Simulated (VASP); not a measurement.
# GaN (P6_3mc) in VASP: single point with LDA

Aim: the single point of GaN with LDA.

All numbers are computed with VASP 6.6.1; they aren't measurements. Logs are shortened: lines on timing, memory, paths and dates and some standing lists are left out, and cuts for length are marked.

### Step 1. The cell of the first run

It takes space group P6_3mc (No. 186, hexagonal). The conventional cell has a = 3.219 Å, b = 3.219 Å, c = 5.244 Å, α = 90.00°, β = 90.00°, γ = 120.00°. Within 2.6 Å of Ga (site symmetry 3m) lie 4 N at 1.97 to 1.98 Å. N (site symmetry 3m) has 4 Ga at 1.97 to 1.98 Å within 2.6 Å.

### Step 2. Single point, LDA

File INCAR:

```
SYSTEM = GaN
ALGO = Normal ; EDIFF = 1E-6
ENCUT = 600 ; GGA_COMPAT = .False.
ISIF = 2 ; ISMEAR = 0
LASPH = .True. ; LCHARG = .False.
LREAL = Auto ; LWAVE = .False.
NBANDS = 166 ; NELM = 120
PREC = Accurate ; SIGMA = 0.01
```

File KPOINTS:

```
Automatic mesh
0
Gamma
  1 1 1
  0.25 0.25 0.25
```

File POSCAR:

```
GaN
1.0
    6.4372426918      0.0000000000      0.0000000000
   -3.2186213459      5.5748157015      0.0000000000
    0.0000000000      0.0000000000     10.4870679887
Ga N
16 16
Direct
    0.3333333334      0.1666666666      0.2495684330
    0.1666666666      0.3333333334      0.4995684330
    0.3333333334      0.1666666666      0.7495684330
    0.1666666666      0.3333333334      0.9995684330
    0.3333333334      0.6666666666      0.2495684330
    0.1666666666      0.8333333333      0.4995684330
    0.3333333334      0.6666666666      0.7495684330
    0.1666666666      0.8333333333      0.9995684330
    0.8333333333      0.1666666666      0.2495684330
    0.6666666666      0.3333333334      0.4995684330
    0.8333333333      0.1666666666      0.7495684330
    0.6666666666      0.3333333334      0.9995684330
    0.8333333333      0.6666666666      0.2495684330
    0.6666666666      0.8333333333      0.4995684330
    0.8333333333      0.6666666666      0.7495684330
    0.6666666666      0.8333333333      0.9995684330
    0.3333333334      0.1666666666      0.4379315670
    0.1666666666      0.3333333334      0.1879315670
    0.3333333334      0.1666666666      0.9379315670
    0.1666666666      0.3333333334      0.6879315670
    0.3333333334      0.6666666666      0.4379315670
    0.1666666666      0.8333333333      0.1879315670
    0.3333333334      0.6666666666      0.9379315670
    0.1666666666      0.8333333333      0.6879315670
    0.8333333333      0.1666666666      0.4379315670
    0.6666666666      0.3333333334      0.1879315670
    0.8333333333      0.1666666666      0.9379315670
    0.6666666666      0.3333333334      0.6879315670
    0.8333333333      0.6666666666      0.4379315670
    0.6666666666      0.8333333333      0.1879315670
    0.8333333333      0.6666666666      0.9379315670
    0.6666666666      0.8333333333      0.6879315670
```

Potentials or basis: VASP PAW LDA potentials, release 64 (Ga_d, N).

Launch:

```bash
> cat potpaw_LDA.64/Ga_d/POTCAR potpaw_LDA.64/N/POTCAR > POTCAR
> mpirun -np 1 vasp_std > vasp.out
```

OUTCAR:

```text
SYSTEM = GaN
   EDIFF = 1E-6
   ENCUT = 600
   ISIF = 2
   ISMEAR = 0
   LASPH = .True.
   LREAL = Auto
   NELM = 120
   PREC = Accurate

 ion  position               nearest neighbor table
   1  0.333  0.167  0.250-  26 1.97  22 1.97  18 1.97  17 1.98
   2  0.167  0.333  0.500-  21 1.97  25 1.97  17 1.97  20 1.98
   3  0.333  0.167  0.750-  28 1.97  24 1.97  20 1.97  19 1.98
   4  0.167  0.333  1.000-  23 1.97  27 1.97  19 1.97  18 1.98
   5  0.333  0.667  0.250-  30 1.97  18 1.97  22 1.97  21 1.98
   6  0.167  0.833  0.500-  29 1.97  17 1.97  21 1.97  24 1.98
[... 24 lines left out ...]
  31  0.833  0.667  0.938-  12 1.97   8 1.97  16 1.97  15 1.98
  32  0.667  0.833  0.688-   7 1.97  11 1.97  15 1.97  14 1.98

  LATTYP: Found a hexagonal cell.
 ALAT       =     6.4372426918
 C/A-ratio  =     1.6291242215

  Lattice vectors:

 A1 = (   6.4372426918,   0.0000000000,   0.0000000000)
 A2 = (  -3.2186213459,   5.5748157015,   0.0000000000)
 A3 = (   0.0000000000,   0.0000000000,  10.4870679887)

Analysis of symmetry for initial positions (statically):
=====================================================================
 Subroutine PRICEL returns following result:

  LATTYP: Found a hexagonal cell.
 ALAT       =     3.2186213459
 C/A-ratio  =     1.6291242215

  Lattice vectors:

 A1 = (   3.2186213459,   0.0000000000,   0.0000000000)
 A2 = (  -1.6093106733,   2.7874078513,   0.0000000000)
 A3 = (   0.0000000000,   0.0000000000,   5.2435339943)

   8 primitive cells build up your supercell.

 Routine SETGRP: Setting up the symmetry group for a
 hexagonal supercell.

 Subroutine GETGRP returns: Found 12 space group operations
 (whereof  6 operations were pure point group operations)
 out of a pool of 24 trial point group operations.

The static configuration has the point symmetry C_3v.
 The point group associated with its full space group is C_6v.

Analysis of symmetry for dynamics (positions and initial velocities):
=====================================================================
 Subroutine PRICEL returns following result:

  LATTYP: Found a hexagonal cell.
 ALAT       =     3.2186213459
 C/A-ratio  =     1.6291242215

  Lattice vectors:

 A1 = (   3.2186213459,   0.0000000000,   0.0000000000)
 A2 = (  -1.6093106733,   2.7874078513,   0.0000000000)
 A3 = (   0.0000000000,   0.0000000000,   5.2435339943)

   8 primitive cells build up your supercell.

 Routine SETGRP: Setting up the symmetry group for a
 hexagonal supercell.

 Subroutine GETGRP returns: Found 12 space group operations
 (whereof  6 operations were pure point group operations)
 out of a pool of 24 trial point group operations.

The dynamic configuration has the point symmetry C_3v.
 The point group associated with its full space group is C_6v.

 Subroutine INISYM returns: Found 12 space group operations
 (whereof  6 operations are pure point group operations),
 and found     8 'primitive' translations

----------------------------------------------------------------------------------------

                                     Primitive cell

  volume of cell :      47.0429

  direct lattice vectors                    reciprocal lattice vectors
     3.218621346  0.000000000  0.000000000     0.310692030  0.179378127  0.000000000
    -1.609310673  2.787407851  0.000000000     0.000000000  0.358756254  0.000000000
     0.000000000  0.000000000  5.243533994     0.000000000  0.000000000  0.190711074

  length of vectors
     3.218621346  3.218621347  5.243533994     0.358756254  0.358756254  0.190711074

  position of ions in fractional coordinates (direct lattice)
     0.666666667  0.333333333  0.499136866
     0.333333333  0.666666667  0.999136866
     0.666666667  0.333333333  0.875863134
     0.333333333  0.666666667  0.375863134

  ion indices of the primitive-cell ions
   primitive index   ion index
                 1           1
                 2           2
                 3          17
                 4          18

----------------------------------------------------------------------------------------

 KPOINTS: Automatic mesh

Automatic generation of k-mesh.
 Grid dimensions read from file:
 generate k-points for:    1    1    1

 Generating k-lattice:

  Cartesian coordinates                     Fractional coordinates (reciprocal lattice)
     0.155346015  0.089689064  0.000000000     1.000000000 -0.000000000  0.000000000
     0.000000000  0.179378127  0.000000000     0.000000000  1.000000000  0.000000000
     0.000000000  0.000000000  0.095355537     0.000000000  0.000000000  1.000000000

  Length of vectors
     0.179378127  0.179378127  0.095355537

  Shift w.r.t. Gamma in fractional coordinates (k-lattice)
     0.250000000  0.250000000  0.250000000

 Subroutine IBZKPT returns following result:
 ===========================================

 Found      1 irreducible k-points:

 Following reciprocal coordinates:
            Coordinates               Weight
  0.250000  0.250000  0.250000     12.000000
   k-points           NKPTS =      1   k-points in BZ     NKDIM =      1   number of bands    NBANDS=    166
   number of dos      NEDOS =    301   number of ions     NIONS =     32
   total plane-waves  NPLWV = 244944
   dimension x,y,z NGX =    54 NGY =   54 NGZ =   84
   dimension x,y,z NGXF=   108 NGYF=  108 NGZF=  168
   ions per type =              16  16
   NGX,Y,Z   is equivalent  to a cutoff of  13.95, 13.95, 13.32 a.u.
   NGXF,Y,Z  is equivalent  to a cutoff of  27.89, 27.89, 26.63 a.u.
 SYSTEM =  GaN
   PREC   = accura    normal or accurate (medium, high low for compatibility)
   ISTART =      0    job   : 0-new  1-cont  2-samecut
   ICHARG =      2    charge: 1-file 2-atom 10-const
   ISPIN  =      1    spin polarized calculation?
   LNONCOLLINEAR =      F non collinear calculations
   LSORBIT =      F    spin-orbit coupling
   LASPH  =      T    aspherical Exc in radial PAW
   ENCUT  =  600.0 eV  44.10 Ry    6.64 a.u.  12.86 12.86 20.95*2*pi/ulx,y,z
   NELM   =    120;   NELMIN=  2; NELMDL= -5     # of ELM steps
   EDIFF  = 0.1E-05   stopping-criterion for ELM
   LREAL  =      T    real-space projection
   EDIFFG = 0.1E-04   stopping-criterion for IOM
   NSW    =      0    number of steps for IOM
   IBRION =     -1    ionic relax: 0-MD 1-quasi-New 2-CG
   NFREE  =      0    steps in history (QN), initial steepest desc. (CG)
   ISIF   =      2    stress and relaxation
   ISYM   =      2    0-nonsym 1-usesym 2-fastsym
   POTIM  = 0.5000    time-step for ionic-motion
   TEBEG  =    0.0;   TEEND  =   0.0 temperature during run
   PSTRESS=    0.0 pullay stress
   NELECT =     288.0000    total number of electrons
   NUPDOWN=      -1.0000    fix difference up-down
   EMIN   =  10.00;   EMAX   =-10.00  energy-range for DOS
   EFERMI =   0.00;   METHOD = LEGACY
   ISMEAR =     0;   SIGMA  =   0.01  broadening in eV -4-tet -1-fermi 0-gaus
   EFERMI_NEDOS =   21; number of points for ismear=-14 and -15
   IALGO  =     38    algorithm
   IMIX   =      4    mixing-type and parameters
     AMIX     =   0.40;   BMIX     =  1.00
     AMIX_MAG =   1.60;   BMIX_MAG =  1.00
  volume/ion in A,a.u.               =      11.76        79.37
  Fermi-wavevector in a.u.,A,eV,Ry     =   1.497422  2.829717 30.507965  2.242272
  Thomas-Fermi vector in A             =   2.609312
   LORBIT       =      0    0 simple, 1 ext, 2 COOP (PROOUT), +10 PAW based schemes
   GGA     = CA    functional components
   LHFCALC =     F    Hartree Fock is set to
   AEXX    =    0.0000 exact exchange contribution
   IVDW    =     0    specifies the selected vdW correction
   LEPSILON=     F    determine dielectric tensor
   LRPA    =     F    only Hartree local field effects (RPA)
 non-spin polarized calculation
 Gauss-broadening in eV      SIGMA  =   0.01
  energy-cutoff  :      600.00
  volume of cell :      376.34
 maximum number of plane-waves:     12572
 NGX is ok and might be reduce to    54

 number of electron     287.9999955 magnetization

 Free energy of the ion-electron system (eV)
  ---------------------------------------------------
  ext. energy  EPLUGINS =         0.00000000
  ---------------------------------------------------
  free energy    TOTEN  =      -226.55659769 eV

  energy without entropy =     -226.55659769  energy(sigma->0) =     -226.55659769

 E-fermi :   4.2353     XC(G=0): -11.9762

 val. band max:        4.1433996773   @ k =   0.2500   0.2500   0.2500
 cond. band min:       8.6278147547   @ k =   0.2500   0.2500   0.2500
 fundamental gap:      4.4844150774
 Fermi energy:         4.2353178055

 k-point     1 :       0.2500    0.2500    0.2500
  band No.  band energies     occupation
      1     -10.5031      2.00000
      2     -10.2998      2.00000
      3     -10.2418      2.00000
      4     -10.2418      2.00000
      5     -10.1244      2.00000
      6     -10.1244      2.00000
[... 148 lines left out ...]
    155      10.4592      0.00000
    156      10.6093      0.00000
 [bands above 156 left out]

------------------------ aborting loop because EDIFF is reached ----------------------------------------

  FORCE on cell =-STRESS in cart. coord.  units (eV):
  Direction    XX          YY          ZZ          XY          YZ          ZX
  --------------------------------------------------------------------------------------
  -------------------------------------------------------------------------------------
  Total      -28.3135027    -28.3135027    -20.8720774     -0.0000000      0.0000000      0.0000000
  in kB     -120.5368123   -120.5368123    -88.8570267     -0.0000000      0.0000000      0.0000000
  external PRESSURE =    -109.9768838 kB  Pullay stress =       0.0000000 kB

 VOLUME and BASIS-vectors are now :
 -----------------------------------------------------------------------------
  energy-cutoff  :      600.00
  volume of cell :      376.34
      direct lattice vectors                 reciprocal lattice vectors
     6.437242692  0.000000000  0.000000000     0.155346015  0.089689064  0.000000000
    -3.218621346  5.574815702  0.000000000     0.000000000  0.179378127  0.000000000
     0.000000000  0.000000000 10.487067989     0.000000000  0.000000000  0.095355537

 POSITION                                       TOTAL-FORCE (eV/Angst)
 -----------------------------------------------------------------------------------
      1.60931      0.92914      2.61724         0.000000      0.000000     -0.060806
     -0.00000      1.85827      5.23901         0.000000      0.000000     -0.060806
      1.60931      0.92914      7.86078        -0.000000     -0.000000     -0.060806
     -0.00000      1.85827     10.48254        -0.000000     -0.000000     -0.060806
      0.00000      3.71654      2.61724         0.000000      0.000000     -0.060806
     -1.60931      4.64568      5.23901         0.000000      0.000000     -0.060806
[... 24 lines left out ...]
      3.21862      3.71654      9.83615        -0.000000      0.000000      0.060806
      1.60931      4.64568      7.21439        -0.000000      0.000000      0.060806
 -----------------------------------------------------------------------------------
    total drift:                               -0.000001      0.000001     -0.036529

  FREE ENERGIE OF THE ION-ELECTRON SYSTEM (eV)
  ---------------------------------------------------
  free  energy   TOTEN  =      -226.5565976868 eV

  energy  without entropy=     -226.5565976868  energy(sigma->0) =     -226.55659769
```

Run time: 5.7 min. Hardware: 1 thread of Intel Xeon 8481C, shared host; peak memory 0.41 GiB.

What came out:

| Item | Value |
| --- | --- |
| Free energy | -226.5566 eV |
| Pressure | -11.0 GPa |
| Largest force | 0.061 eV/Å |
| Band gap on the k mesh | 4.48 eV |

Forces on the atoms (eV/Å):
```
Ga   0.000  0.000 -0.061
Ga   0.000  0.000 -0.061
Ga   0.000  0.000 -0.061
Ga   0.000  0.000 -0.061
Ga   0.000  0.000 -0.061
Ga   0.000  0.000 -0.061
Ga   0.000  0.000 -0.061
Ga   0.000  0.000 -0.061
Ga   0.000  0.000 -0.061
Ga   0.000  0.000 -0.061
Ga   0.000  0.000 -0.061
Ga   0.000  0.000 -0.061
Ga   0.000  0.000 -0.061
Ga   0.000  0.000 -0.061
Ga   0.000  0.000 -0.061
Ga   0.000  0.000 -0.061
N    0.000  0.000  0.061
N    0.000  0.000  0.061
N    0.000  0.000  0.061
N    0.000  0.000  0.061
N    0.000  0.000  0.061
N    0.000  0.000  0.061
N    0.000  0.000  0.061
N    0.000  0.000  0.061
N    0.000  0.000  0.061
N    0.000  0.000  0.061
N    0.000  0.000  0.061
N    0.000  0.000  0.061
N    0.000  0.000  0.061
N    0.000  0.000  0.061
N    0.000  0.000  0.061
N    0.000  0.000  0.061
```

Caveat: the k points lie up to 1.13 Å⁻¹ apart; a shifted mesh leaves out Γ, where band edges can lie. A k mesh can miss the band edges.
